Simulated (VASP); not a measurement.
# HfN (P6_3mc) in VASP: single point with PBE

Aim: the single point of HfN with PBE.

Everything below comes from runs of VASP 6.6.1. Logs are shortened: lines on timing, memory, paths and dates and some standing lists are left out, and cuts for length are marked.

**1. The cell of the first run**

It takes space group P6_3mc (No. 186, hexagonal). Conventional cell: a = 3.489 Å, b = 3.489 Å, c = 5.647 Å, α = 90.00°, β = 90.00°, γ = 120.00°. Hf (site symmetry 3m) has 4 N at 2.11 to 2.14 Å within 2.8 Å. Within 2.8 Å of N (site symmetry 3m) lie 4 Hf at 2.11 to 2.14 Å.

**2. Single point, PBE**

Contents of INCAR:

```
SYSTEM = HfN
ALGO = Normal
EDIFF = 1E-6
ENCUT = 600
GGA = PE
GGA_COMPAT = .FALSE.
ISIF = 2
ISMEAR = 0
LASPH = .TRUE.
LCHARG = .TRUE.
LELF = .TRUE.
LREAL = .FALSE.
LVHAR = .TRUE.
LWAVE = .FALSE.
NBANDS = 23
NELM = 120
PREC = Accurate
SIGMA = 0.1
```

Contents of KPOINTS:

```
k-points
0
G
  6 6 4
  0 0 0
```

Contents of POSCAR:

```
HfN
1.0
    3.4888896889      0.0000000000      0.0000000000
   -1.7444448444      3.0214671016      0.0000000000
    0.0000000000      0.0000000000      5.6466383820
Hf N
2 2
Direct
    0.3333333333      0.6666666667     -0.0004211771
    0.6666666667      0.3333333333      0.4995788229
    0.3333333333      0.6666666667      0.3735561071
    0.6666666667      0.3333333333      0.8735561071
```

Potentials or basis: VASP PAW PBE potentials, release 64 (Hf_pv, N).

On the command line:

```bash
> cat potpaw_PBE.64/Hf_pv/POTCAR potpaw_PBE.64/N/POTCAR > POTCAR
> mpirun -np 1 vasp_std > vasp.out
```

OUTCAR:

```text
SYSTEM = HfN
   EDIFF = 1E-6
   ENCUT = 600
   GGA = PE
   ISIF = 2
   ISMEAR = 0
   LASPH = .TRUE.
   LREAL = .FALSE.
   NELM = 120
   PREC = Accurate

 ion  position               nearest neighbor table
   1  0.333  0.667  1.000-   3 2.11   4 2.14   4 2.14   4 2.14   2 3.47   2 3.47   2 3.47   2 3.47
                             2 3.47   2 3.47
   2  0.667  0.333  0.500-   4 2.11   3 2.14   3 2.14   3 2.14   1 3.47   1 3.47   1 3.47   1 3.47
                             1 3.47   1 3.47
   3  0.333  0.667  0.374-   1 2.11   2 2.14   2 2.14   2 2.14
   4  0.667  0.333  0.874-   2 2.11   1 2.14   1 2.14   1 2.14

  LATTYP: Found a hexagonal cell.
 ALAT       =     3.4888896889
 C/A-ratio  =     1.6184628594

  Lattice vectors:

 A1 = (   3.4888896889,   0.0000000000,   0.0000000000)
 A2 = (  -1.7444448444,   3.0214671016,   0.0000000000)
 A3 = (   0.0000000000,   0.0000000000,   5.6466383820)

Analysis of symmetry for initial positions (statically):
=====================================================================
 Subroutine PRICEL returns:
 Original cell was already a primitive cell.

 Routine SETGRP: Setting up the symmetry group for a
 hexagonal supercell.

 Subroutine GETGRP returns: Found 12 space group operations
 (whereof  6 operations were pure point group operations)
 out of a pool of 24 trial point group operations.

The static configuration has the point symmetry C_3v.
 The point group associated with its full space group is C_6v.

Analysis of symmetry for dynamics (positions and initial velocities):
=====================================================================
 Subroutine PRICEL returns:
 Original cell was already a primitive cell.

 Routine SETGRP: Setting up the symmetry group for a
 hexagonal supercell.

 Subroutine GETGRP returns: Found 12 space group operations
 (whereof  6 operations were pure point group operations)
 out of a pool of 24 trial point group operations.

The dynamic configuration has the point symmetry C_3v.
 The point group associated with its full space group is C_6v.

 Subroutine INISYM returns: Found 12 space group operations
 (whereof  6 operations are pure point group operations),
 and found     1 'primitive' translations

----------------------------------------------------------------------------------------

                                     Primitive cell

  volume of cell :      59.5244

  direct lattice vectors                    reciprocal lattice vectors
     3.488889689  0.000000000  0.000000000     0.286624138  0.165482523  0.000000000
    -1.744444844  3.021467102  0.000000000     0.000000000  0.330965047  0.000000000
     0.000000000  0.000000000  5.646638382     0.000000000  0.000000000  0.177096519

  length of vectors
     3.488889689  3.488889689  5.646638382     0.330965047  0.330965047  0.177096519

  position of ions in fractional coordinates (direct lattice)
     0.333333333  0.666666667  0.999578823
     0.666666667  0.333333333  0.499578823
     0.333333333  0.666666667  0.373556107
     0.666666667  0.333333333  0.873556107

  ion indices of the primitive-cell ions
   primitive index   ion index
                 1           1
                 2           2
                 3           3
                 4           4

----------------------------------------------------------------------------------------

 KPOINTS: k-points

Automatic generation of k-mesh.
 Grid dimensions read from file:
 generate k-points for:    6    6    4

 Generating k-lattice:

  Cartesian coordinates                     Fractional coordinates (reciprocal lattice)
     0.047770690  0.027580421  0.000000000     0.166666667  0.000000000  0.000000000
     0.000000000  0.055160841  0.000000000     0.000000000  0.166666667  0.000000000
     0.000000000  0.000000000  0.044274130     0.000000000  0.000000000  0.250000000

  Length of vectors
     0.055160841  0.055160841  0.044274130

  Shift w.r.t. Gamma in fractional coordinates (k-lattice)
     0.000000000  0.000000000  0.000000000

 Subroutine IBZKPT returns following result:
 ===========================================

 Found     21 irreducible k-points:

 Following reciprocal coordinates:
            Coordinates               Weight
  0.000000  0.000000  0.000000      1.000000
  0.166667  0.000000  0.000000      6.000000
  0.333333  0.000000  0.000000      6.000000
  0.500000  0.000000  0.000000      3.000000
  0.166667  0.166667  0.000000      6.000000
  0.333333  0.166667  0.000000     12.000000
[... 13 lines left out ...]
  0.333333  0.166667  0.500000     12.000000
  0.333333  0.333333  0.500000      2.000000
   k-points           NKPTS =     21   k-points in BZ     NKDIM =     21   number of bands    NBANDS=     23
   number of dos      NEDOS =    301   number of ions     NIONS =      4
   total plane-waves  NPLWV =  37632
   dimension x,y,z NGX =    28 NGY =   28 NGZ =   48
   dimension x,y,z NGXF=    56 NGYF=   56 NGZF=   96
   ions per type =               2   2
   NGX,Y,Z   is equivalent  to a cutoff of  13.34, 13.34, 14.13 a.u.
   NGXF,Y,Z  is equivalent  to a cutoff of  26.68, 26.68, 28.26 a.u.
 SYSTEM =  HfN
   PREC   = accura    normal or accurate (medium, high low for compatibility)
   ISTART =      0    job   : 0-new  1-cont  2-samecut
   ICHARG =      2    charge: 1-file 2-atom 10-const
   ISPIN  =      1    spin polarized calculation?
   LNONCOLLINEAR =      F non collinear calculations
   LSORBIT =      F    spin-orbit coupling
   LASPH  =      T    aspherical Exc in radial PAW
   ENCUT  =  600.0 eV  44.10 Ry    6.64 a.u.   6.97  6.97 11.28*2*pi/ulx,y,z
   NELM   =    120;   NELMIN=  2; NELMDL= -5     # of ELM steps
   EDIFF  = 0.1E-05   stopping-criterion for ELM
   LREAL  =      F    real-space projection
   EDIFFG = 0.1E-04   stopping-criterion for IOM
   NSW    =      0    number of steps for IOM
   IBRION =     -1    ionic relax: 0-MD 1-quasi-New 2-CG
   NFREE  =      0    steps in history (QN), initial steepest desc. (CG)
   ISIF   =      2    stress and relaxation
   ISYM   =      2    0-nonsym 1-usesym 2-fastsym
   POTIM  = 0.5000    time-step for ionic-motion
   TEBEG  =    0.0;   TEEND  =   0.0 temperature during run
   PSTRESS=    0.0 pullay stress
   NELECT =      30.0000    total number of electrons
   NUPDOWN=      -1.0000    fix difference up-down
   EMIN   =  10.00;   EMAX   =-10.00  energy-range for DOS
   EFERMI =   0.00;   METHOD = LEGACY
   ISMEAR =     0;   SIGMA  =   0.10  broadening in eV -4-tet -1-fermi 0-gaus
   EFERMI_NEDOS =   21; number of points for ismear=-14 and -15
   IALGO  =     38    algorithm
   IMIX   =      4    mixing-type and parameters
     AMIX     =   0.40;   BMIX     =  1.00
     AMIX_MAG =   1.60;   BMIX_MAG =  1.00
  volume/ion in A,a.u.               =      14.88       100.42
  Fermi-wavevector in a.u.,A,eV,Ry     =   1.302817  2.461968 23.093620  1.697333
  Thomas-Fermi vector in A             =   2.433860
   LORBIT       =      0    0 simple, 1 ext, 2 COOP (PROOUT), +10 PAW based schemes
   GGA     = PE    functional components
   LHFCALC =     F    Hartree Fock is set to
   AEXX    =    0.0000 exact exchange contribution
   IVDW    =     0    specifies the selected vdW correction
   LEPSILON=     F    determine dielectric tensor
   LRPA    =     F    only Hartree local field effects (RPA)
 non-spin polarized calculation
 Gauss-broadening in eV      SIGMA  =   0.10
  energy-cutoff  :      600.00
  volume of cell :       59.52
 maximum number of plane-waves:      2005
 NGX is ok and might be reduce to    28

 number of electron      30.0000000 magnetization

 Free energy of the ion-electron system (eV)
  ---------------------------------------------------
  ext. energy  EPLUGINS =         0.00000000
  ---------------------------------------------------
  free energy    TOTEN  =       -41.72024173 eV

  energy without entropy =      -41.69691092  energy(sigma->0) =      -41.70857632

 E-fermi :   6.0966     XC(G=0): -11.1878

 val. band max:        6.0661747380   @ k =   0.3333   0.3333   0.2500
 cond. band min:       6.1305518729   @ k =   0.1667   0.0000   0.2500
 fundamental gap:      0.0643771349
 Fermi energy:         6.0965772781

 k-point     1 :       0.0000    0.0000    0.0000
  band No.  band energies     occupation
      1     -25.7699      2.00000
      2     -25.3413      2.00000
      3     -25.3413      2.00000
      4     -25.2981      2.00000
      5     -25.2761      2.00000
      6     -25.2761      2.00000
[... 15 lines left out ...]
     22      10.8509      0.00000
     23      11.0259      0.00000

 k-point     2 :       0.1667    0.0000    0.0000
  band No.  band energies     occupation
      1     -25.7357      2.00000
      2     -25.4234      2.00000
      3     -25.3684      2.00000
      4     -25.3653      2.00000
      5     -25.3143      2.00000
      6     -25.2901      2.00000
[... 15 lines left out ...]
     22      11.0807      0.00000
     23      11.7240      0.00000

 k-point     3 :       0.3333    0.0000    0.0000
  band No.  band energies     occupation
      1     -25.6752      2.00000
      2     -25.5678      2.00000
      3     -25.5383      2.00000
      4     -25.4113      2.00000
      5     -25.3619      2.00000
      6     -25.3195      2.00000
[... 15 lines left out ...]
     22      10.8585      0.00000
     23      11.2355      0.00000

 k-point     4 :       0.5000    0.0000    0.0000
  band No.  band energies     occupation
      1     -25.7048      2.00000
      2     -25.6317      2.00000
      3     -25.5466      2.00000
      4     -25.4336      2.00000
      5     -25.4054      2.00000
      6     -25.3346      2.00000
[... 15 lines left out ...]
     22      10.0485      0.00000
     23      11.0307      0.00000

 k-point     5 :       0.1667    0.1667    0.0000
  band No.  band energies     occupation
      1     -25.6825      2.00000
      2     -25.5113      2.00000
      3     -25.5063      2.00000
      4     -25.4046      2.00000
      5     -25.3464      2.00000
      6     -25.3313      2.00000
[... 15 lines left out ...]
     22      11.0489      0.00000
     23      11.3488      0.00000

 k-point     6 :       0.3333    0.1667    0.0000
  band No.  band energies     occupation
      1     -25.6645      2.00000
      2     -25.6066      2.00000
      3     -25.5386      2.00000
      4     -25.4705      2.00000
      5     -25.4046      2.00000
      6     -25.3762      2.00000
[... 15 lines left out ...]
     22      11.2110      0.00000
     23      11.4248      0.00000

 k-point     7 :       0.3333    0.3333    0.0000
  band No.  band energies     occupation
      1     -25.6099      2.00000
      2     -25.6099      2.00000
      3     -25.5636      2.00000
      4     -25.4658      2.00000
      5     -25.4658      2.00000
      6     -25.4413      2.00000
[... 275 lines left out ...]
     22      11.0492      0.00000
     23      11.8149      0.00000

 k-point    18 :       0.5000    0.0000    0.5000
  band No.  band energies     occupation
      1     -25.7343      2.00000
      2     -25.7343      2.00000
      3     -25.4077      2.00000
      4     -25.4077      2.00000
      5     -25.3844      2.00000
      6     -25.3844      2.00000
[... 15 lines left out ...]
     22      10.3393      0.00000
     23      11.0169      0.00000

 k-point    19 :       0.1667    0.1667    0.5000
  band No.  band energies     occupation
      1     -25.6245      2.00000
      2     -25.6245      2.00000
      3     -25.4049      2.00000
      4     -25.4049      2.00000
      5     -25.3631      2.00000
      6     -25.3631      2.00000
[... 15 lines left out ...]
     22      11.3112      0.00000
     23      11.8118      0.00000

 k-point    20 :       0.3333    0.1667    0.5000
  band No.  band energies     occupation
      1     -25.7027      2.00000
      2     -25.7027      2.00000
      3     -25.4458      2.00000
      4     -25.4458      2.00000
      5     -25.3800      2.00000
      6     -25.3800      2.00000
[... 15 lines left out ...]
     22      10.3346      0.00000
     23      11.7266      0.00000

 k-point    21 :       0.3333    0.3333    0.5000
  band No.  band energies     occupation
      1     -25.6942      2.00000
      2     -25.6942      2.00000
      3     -25.5029      2.00000
      4     -25.5029      2.00000
      5     -25.3781      2.00000
      6     -25.3781      2.00000
[... 15 lines left out ...]
     22      10.1140      0.00000
     23      11.8487      0.00000

------------------------ aborting loop because EDIFF is reached ----------------------------------------

  FORCE on cell =-STRESS in cart. coord.  units (eV):
  Direction    XX          YY          ZZ          XY          YZ          ZX
  --------------------------------------------------------------------------------------
  -------------------------------------------------------------------------------------
  Total       -0.4281997     -0.4281997     -0.5322679     -0.0000000      0.0000000      0.0000000
  in kB      -11.5255546    -11.5255546    -14.3266865     -0.0000000      0.0000000      0.0000000
  external PRESSURE =     -12.4592652 kB  Pullay stress =       0.0000000 kB

 VOLUME and BASIS-vectors are now :
 -----------------------------------------------------------------------------
  energy-cutoff  :      600.00
  volume of cell :       59.52
      direct lattice vectors                 reciprocal lattice vectors
     3.488889689  0.000000000  0.000000000     0.286624138  0.165482523  0.000000000
    -1.744444844  3.021467102  0.000000000     0.000000000  0.330965047  0.000000000
     0.000000000  0.000000000  5.646638382     0.000000000  0.000000000  0.177096519

 POSITION                                       TOTAL-FORCE (eV/Angst)
 -----------------------------------------------------------------------------------
     -0.00000      2.01431      5.64426        -0.000000      0.000000      0.004031
      1.74444      1.00716      2.82094         0.000000     -0.000000      0.004031
     -0.00000      2.01431      2.10934        -0.000000      0.000000     -0.004031
      1.74444      1.00716      4.93266         0.000000     -0.000000     -0.004031
 -----------------------------------------------------------------------------------
    total drift:                               -0.000000      0.000000     -0.000380

  FREE ENERGIE OF THE ION-ELECTRON SYSTEM (eV)
  ---------------------------------------------------
  free  energy   TOTEN  =       -41.7202417310 eV

  energy  without entropy=      -41.6969109171  energy(sigma->0) =      -41.70857632
```

It took 40 s on 1 thread of Intel Xeon 8481C, shared host; peak memory 0.2 GiB.

Results:

- Free energy: -41.7202 eV
- Pressure: -1.2 GPa
- Largest force: 0.004 eV/Å
- Band gap on the k mesh: zero (bands 15 and 16 overlap by 1.50 eV)

Forces in eV/Å, atoms in the order of the input:
```
Hf   0.000  0.000  0.004
Hf   0.000  0.000  0.004
N    0.000  0.000 -0.004
N    0.000  0.000 -0.004
```

Stress tensor (GPa, compression positive):
```
-1.15  0.00  0.00
 0.00 -1.15  0.00
 0.00  0.00 -1.43
```

Caveat: spin-orbit coupling is left out, which moves the levels of the heavy elements.

The gap in the log of VASP goes by the Fermi energy; the results here count the filled bands.